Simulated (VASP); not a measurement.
# SnSe2 (R-3m) in VASP: single point with r2SCAN

Aim: the single point of SnSe2 with r2SCAN.

All numbers are computed with VASP 6.6.1; they aren't measurements. Logs are shortened: lines on timing, memory, paths and dates and some standing lists are left out, and cuts for length are marked.

**1. The cell of the first run**

The structure is trigonal, space group R-3m (No. 166). Conventional cell: a = 3.825 Å, b = 3.825 Å, c = 19.005 Å, α = 90.00°, β = 90.00°, γ = 120.00°. Within 3.6 Å of Sn (site symmetry -3m) lie 6 Se at 2.71 Å. Within 3.6 Å of Se (site symmetry 3m) lie 3 Sn at 2.71 Å.

**2. Single point, r2SCAN**

POSCAR

```
SnSe2
1.0
    1.9122916108      1.1040620762      6.3350940812
   -1.9122916108      1.1040620762      6.3350940812
    0.0000000000     -2.2081241525      6.3350940812
Sn Se
1 2
Direct
    0.0000000000      0.0000000000      0.0000000000
    0.2505568944      0.2505568944      0.2505568944
    0.7494431056      0.7494431056      0.7494431056
```

INCAR.step1

```
PREC = Accurate
ENCUT = 550
ISMEAR = 0
SIGMA = 0.01
LREAL = F
LASPH = T
NELM = 120
NBANDS = 20
GGA = PE
ALGO = Normal
EDIFF = 1E-5
LWAVE = T
LCHARG = F
GGA_COMPAT = F
```

INCAR.step2

```
PREC = Accurate
ENCUT = 550
EDIFF = 1E-6
ISMEAR = 0
SIGMA = 0.01
LREAL = F
LASPH = T
NELM = 120
ALGO = Normal
ISIF = 2
LWAVE = F
LCHARG = T
METAGGA = R2SCAN
LMIXTAU = T
LELF = T
LVHAR = T
NBANDS = 20
ISTART = 1
GGA_COMPAT = F
```

KPOINTS

```
Automatic mesh
0
Gamma
  6 6 6
```

Potentials or basis: VASP PAW PBE potentials, release 64 (Sn_d, Se).

Command:

```bash
$ cat potpaw_PBE.64/Sn_d/POTCAR potpaw_PBE.64/Se/POTCAR > POTCAR
$ cp INCAR.step1 INCAR
$ mpirun -np 1 vasp_std > vasp.out
$ cp INCAR.step2 INCAR
$ mpirun -np 1 vasp_std > vasp.out
```

OUTCAR:

```text
PREC = Accurate
   ENCUT = 550
   EDIFF = 1E-6
   ISMEAR = 0
   LREAL = F
   LASPH = T
   NELM = 120
   ISIF = 2
   METAGGA = R2SCAN
   ISTART = 1

 ion  position               nearest neighbor table
   1  0.000  0.000  0.000-   3 2.71   2 2.71   3 2.71   3 2.71   2 2.71   2 2.71
   2  0.251  0.251  0.251-   1 2.71   1 2.71   1 2.71
   3  0.749  0.749  0.749-   1 2.71   1 2.71   1 2.71

  LATTYP: Found a trigonal (rhomboedric) cell.
 ALAT       =     6.7088918079
 COS(alpha) =     0.8375062510

  Lattice vectors:

 A1 = (   1.9122916108,   1.1040620762,   6.3350940812)
 A2 = (  -1.9122916108,   1.1040620762,   6.3350940812)
 A3 = (   0.0000000000,  -2.2081241525,   6.3350940812)

Analysis of symmetry for initial positions (statically):
=====================================================================
 Subroutine PRICEL returns:
 Original cell was already a primitive cell.

 Routine SETGRP: Setting up the symmetry group for a
 trigonal (rhombohedral) supercell.

 Subroutine GETGRP returns: Found 12 space group operations
 (whereof 12 operations were pure point group operations)
 out of a pool of 12 trial point group operations.

The static configuration has the point symmetry D_3d.

Analysis of symmetry for dynamics (positions and initial velocities):
=====================================================================
 Subroutine PRICEL returns:
 Original cell was already a primitive cell.

 Routine SETGRP: Setting up the symmetry group for a
 trigonal (rhombohedral) supercell.

 Subroutine GETGRP returns: Found 12 space group operations
 (whereof 12 operations were pure point group operations)
 out of a pool of 12 trial point group operations.

The dynamic configuration has the point symmetry D_3d.

 Subroutine INISYM returns: Found 12 space group operations
 (whereof 12 operations are pure point group operations),
 and found     1 'primitive' translations

----------------------------------------------------------------------------------------

                                     Primitive cell

  volume of cell :      80.2513

  direct lattice vectors                    reciprocal lattice vectors
     1.912291611  1.104062076  6.335094081     0.261466398  0.150957695  0.052616951
    -1.912291611  1.104062076  6.335094081    -0.261466398  0.150957695  0.052616951
     0.000000000 -2.208124152  6.335094081     0.000000000 -0.301915391  0.052616951

  length of vectors
     6.708891808  6.708891808  6.708891808     0.306466061  0.306466061  0.306466061

  position of ions in fractional coordinates (direct lattice)
     0.000000000  0.000000000  0.000000000
     0.250556894  0.250556894  0.250556894
     0.749443106  0.749443106  0.749443106

  ion indices of the primitive-cell ions
   primitive index   ion index
                 1           1
                 2           2
                 3           3

----------------------------------------------------------------------------------------

 KPOINTS: Automatic mesh

Automatic generation of k-mesh.
 Grid dimensions read from file:
 generate k-points for:    6    6    6

 Generating k-lattice:

  Cartesian coordinates                     Fractional coordinates (reciprocal lattice)
     0.043577733  0.025159616  0.008769492     0.166666667 -0.000000000 -0.000000000
    -0.043577733  0.025159616  0.008769492    -0.000000000  0.166666667 -0.000000000
     0.000000000 -0.050319232  0.008769492     0.000000000  0.000000000  0.166666667

  Length of vectors
     0.051077677  0.051077677  0.051077677

  Shift w.r.t. Gamma in fractional coordinates (k-lattice)
     0.000000000  0.000000000  0.000000000

 Subroutine IBZKPT returns following result:
 ===========================================

 Found     32 irreducible k-points:

 Following reciprocal coordinates:
            Coordinates               Weight
  0.000000  0.000000  0.000000      1.000000
  0.166667  0.000000 -0.000000      6.000000
  0.333333  0.000000 -0.000000      6.000000
  0.500000  0.000000  0.000000      3.000000
  0.166667  0.166667 -0.000000      6.000000
  0.333333  0.166667 -0.000000     12.000000
[... 16 lines left out ...]
  0.500000  0.500000  0.166667      6.000000
 -0.333333  0.500000  0.166667     12.000000
 [... further k-points ...]
   k-points           NKPTS =     32   k-points in BZ     NKDIM =     32   number of bands    NBANDS=     20
   number of dos      NEDOS =    301   number of ions     NIONS =      3
   total plane-waves  NPLWV = 157464
   dimension x,y,z NGX =    54 NGY =   54 NGZ =   54
   dimension x,y,z NGXF=   108 NGYF=  108 NGZF=  108
   ions per type =               1   2
   NGX,Y,Z   is equivalent  to a cutoff of  13.38, 13.38, 13.38 a.u.
   NGXF,Y,Z  is equivalent  to a cutoff of  26.76, 26.76, 26.76 a.u.
 SYSTEM =  unknown system
   PREC   = accura    normal or accurate (medium, high low for compatibility)
   ISTART =      1    job   : 0-new  1-cont  2-samecut
   ICHARG =      0    charge: 1-file 2-atom 10-const
   ISPIN  =      1    spin polarized calculation?
   LNONCOLLINEAR =      F non collinear calculations
   LSORBIT =      F    spin-orbit coupling
   LASPH  =      T    aspherical Exc in radial PAW
   ENCUT  =  550.0 eV  40.42 Ry    6.36 a.u.  12.83 12.83 12.83*2*pi/ulx,y,z
   NELM   =    120;   NELMIN=  2; NELMDL=  0     # of ELM steps
   EDIFF  = 0.1E-05   stopping-criterion for ELM
   LREAL  =      F    real-space projection
   EDIFFG = 0.1E-04   stopping-criterion for IOM
   NSW    =      0    number of steps for IOM
   IBRION =     -1    ionic relax: 0-MD 1-quasi-New 2-CG
   NFREE  =      0    steps in history (QN), initial steepest desc. (CG)
   ISIF   =      2    stress and relaxation
   ISYM   =      2    0-nonsym 1-usesym 2-fastsym
   POTIM  = 0.5000    time-step for ionic-motion
   TEBEG  =    0.0;   TEEND  =   0.0 temperature during run
   PSTRESS=    0.0 pullay stress
   NELECT =      26.0000    total number of electrons
   NUPDOWN=      -1.0000    fix difference up-down
   EMIN   =  10.00;   EMAX   =-10.00  energy-range for DOS
   EFERMI =   0.00;   METHOD = LEGACY
   ISMEAR =     0;   SIGMA  =   0.01  broadening in eV -4-tet -1-fermi 0-gaus
   EFERMI_NEDOS =   21; number of points for ismear=-14 and -15
   IALGO  =     38    algorithm
   IMIX   =      4    mixing-type and parameters
     AMIX     =   0.40;   BMIX     =  1.00
     AMIX_MAG =   1.60;   BMIX_MAG =  1.00
  volume/ion in A,a.u.               =      26.75       180.52
  Fermi-wavevector in a.u.,A,eV,Ry     =   1.124386  2.124781 17.201072  1.264243
  Thomas-Fermi vector in A             =   2.261057
   LORBIT       =      0    0 simple, 1 ext, 2 COOP (PROOUT), +10 PAW based schemes
   METAGGA = R2SCAN    functional components
   LHFCALC =     F    Hartree Fock is set to
   AEXX    =    0.0000 exact exchange contribution
   IVDW    =     0    specifies the selected vdW correction
   LEPSILON=     F    determine dielectric tensor
   LRPA    =     F    only Hartree local field effects (RPA)
 non-spin polarized calculation
 Gauss-broadening in eV      SIGMA  =   0.01
  energy-cutoff  :      550.00
  volume of cell :       80.25
 maximum number of plane-waves:      2389
 NGX is ok and might be reduce to    54

 number of electron      25.9999999 magnetization

 Free energy of the ion-electron system (eV)
  ---------------------------------------------------
  ext. energy  EPLUGINS =         0.00000000
  ---------------------------------------------------
  free energy    TOTEN  =       -54.60827492 eV

  energy without entropy =      -54.60827492  energy(sigma->0) =      -54.60827492

 E-fermi :   3.5567     XC(G=0):  -9.8061

 val. band max:        3.4829921704   @ k =  -0.1667   0.1667   0.0000
 cond. band min:       4.0635408769   @ k =   0.5000   0.5000   0.0000
 fundamental gap:      0.5805487065
 Fermi energy:         3.5567240595

 k-point     1 :       0.0000    0.0000    0.0000
  band No.  band energies     occupation
      1     -18.4183      2.00000
      2     -18.4183      2.00000
      3     -18.3629      2.00000
      4     -18.3547      2.00000
      5     -18.3547      2.00000
      6     -10.7784      2.00000
[... 12 lines left out ...]
     19      12.5877      0.00000
     20      12.5877      0.00000

 k-point     2 :       0.1667    0.0000   -0.0000
  band No.  band energies     occupation
      1     -18.4322      2.00000
      2     -18.4103      2.00000
      3     -18.3613      2.00000
      4     -18.3540      2.00000
      5     -18.3520      2.00000
      6     -10.4979      2.00000
[... 12 lines left out ...]
     19      12.8967      0.00000
     20      13.1687      0.00000

 k-point     3 :       0.3333    0.0000   -0.0000
  band No.  band energies     occupation
      1     -18.4627      2.00000
      2     -18.4002      2.00000
      3     -18.3711      2.00000
      4     -18.3405      2.00000
      5     -18.3369      2.00000
      6      -9.7492      2.00000
[... 12 lines left out ...]
     19      12.7199      0.00000
     20      13.8640      0.00000

 k-point     4 :       0.5000    0.0000    0.0000
  band No.  band energies     occupation
      1     -18.4786      2.00000
      2     -18.3979      2.00000
      3     -18.3757      2.00000
      4     -18.3319      2.00000
      5     -18.3282      2.00000
      6      -9.0701      2.00000
[... 12 lines left out ...]
     19      13.1041      0.00000
     20      14.2260      0.00000

 k-point     5 :       0.1667    0.1667   -0.0000
  band No.  band energies     occupation
      1     -18.4322      2.00000
      2     -18.4103      2.00000
      3     -18.3613      2.00000
      4     -18.3540      2.00000
      5     -18.3520      2.00000
      6     -10.4878      2.00000
[... 12 lines left out ...]
     19      12.7921      0.00000
     20      13.0501      0.00000
[... 353 lines left out ...]
      6      -9.1256      2.00000
[... 12 lines left out ...]
     19      12.8599      0.00000
     20      14.2485      0.00000

 k-point    22 :      -0.1667    0.3333    0.1667
  band No.  band energies     occupation
      1     -18.4636      2.00000
      2     -18.4109      2.00000
      3     -18.3672      2.00000
      4     -18.3420      2.00000
      5     -18.3290      2.00000
      6      -9.2144      2.00000
[... 12 lines left out ...]
     19      13.0664      0.00000
     20      13.3783      0.00000

 k-point    23 :       0.5000    0.5000    0.1667
  band No.  band energies     occupation
      1     -18.4628      2.00000
      2     -18.4002      2.00000
      3     -18.3711      2.00000
      4     -18.3405      2.00000
      5     -18.3369      2.00000
      6      -9.6694      2.00000
[... 12 lines left out ...]
     19      13.1862      0.00000
     20      14.2675      0.00000

 k-point    24 :      -0.3333    0.5000    0.1667
  band No.  band energies     occupation
      1     -18.4636      2.00000
      2     -18.4109      2.00000
      3     -18.3672      2.00000
      4     -18.3420      2.00000
      5     -18.3289      2.00000
      6      -9.1413      2.00000
[... 12 lines left out ...]
     19      13.1290      0.00000
     20      14.7449      0.00000

 [... further k-points ...]
[... 5 lines left out ...]
  --------------------------------------------------------------------------------------
  -------------------------------------------------------------------------------------
  Total        0.5223080      0.5223080      0.4430434      0.0000000     -0.0000000      0.0000000
  in kB       10.4276231     10.4276231      8.8451441      0.0000000     -0.0000000      0.0000000
  external PRESSURE =       9.9001301 kB  Pullay stress =       0.0000000 kB

 VOLUME and BASIS-vectors are now :
 -----------------------------------------------------------------------------
  energy-cutoff  :      550.00
  volume of cell :       80.25
      direct lattice vectors                 reciprocal lattice vectors
     1.912291611  1.104062076  6.335094081     0.261466398  0.150957695  0.052616951
    -1.912291611  1.104062076  6.335094081    -0.261466398  0.150957695  0.052616951
     0.000000000 -2.208124152  6.335094081     0.000000000 -0.301915391  0.052616951

 POSITION                                       TOTAL-FORCE (eV/Angst)
 -----------------------------------------------------------------------------------
      0.00000      0.00000      0.00000         0.000000      0.000000     -0.000000
      0.00000     -0.00000      4.76190        -0.000000     -0.000000      0.020346
      0.00000     -0.00000     14.24338        -0.000000      0.000000     -0.020346
 -----------------------------------------------------------------------------------
    total drift:                               -0.000000     -0.000000      0.000000

  FREE ENERGIE OF THE ION-ELECTRON SYSTEM (eV)
  ---------------------------------------------------
  free  energy   TOTEN  =       -54.6082749200 eV

  energy  without entropy=      -54.6082749200  energy(sigma->0) =      -54.60827492
```

It took 15 min on 1 thread of Intel Xeon (Emerald Rapids), shared host; peak memory 0.45 GiB.

Results:

| Item | Value |
| --- | --- |
| Free energy | -54.6083 eV |
| Pressure | 1.0 GPa |
| Largest force | 0.020 eV/Å |
| Band gap on the k mesh | 0.58 eV (least direct gap 0.82 eV) |

Forces in eV/Å, atoms in the order of the input:
```
Sn   0.000  0.000  0.000
Se   0.000  0.000  0.020
Se   0.000  0.000 -0.020
```

Stress tensor (GPa, compression positive):
```
1.04 0.00 0.00
0.00 1.04 0.00
0.00 0.00 0.88
```

Levels at points of the mesh, in eV from the valence-band top:
| k point | band 11 | band 12 | band 13 | band 14 | band 15 | band 16 |
| --- | --- | --- | --- | --- | --- | --- |
| (0.00, 0.00, 0.00) | -0.30 | -0.30 | -0.23 | 1.43 | 3.52 | 4.88 |
| (0.50, 0.00, 0.00) | -2.39 | -1.43 | -0.64 | 1.40 | 4.38 | 6.57 |
| (0.50, 0.50, 0.00) | -2.25 | -0.31 | -0.24 | 0.58 | 4.24 | 5.55 |
| (0.50, 0.50, 0.50) | -0.71 | -0.17 | -0.17 | 2.78 | 3.56 | 4.96 |

Caveat: semilocal functionals underestimate gaps, and a narrow one can read as zero; the PAW data sets were made with another functional, which shifts forces and pressure a little; spin-orbit coupling is left out, which moves the levels of the heavy elements. A k mesh can miss the band edges.
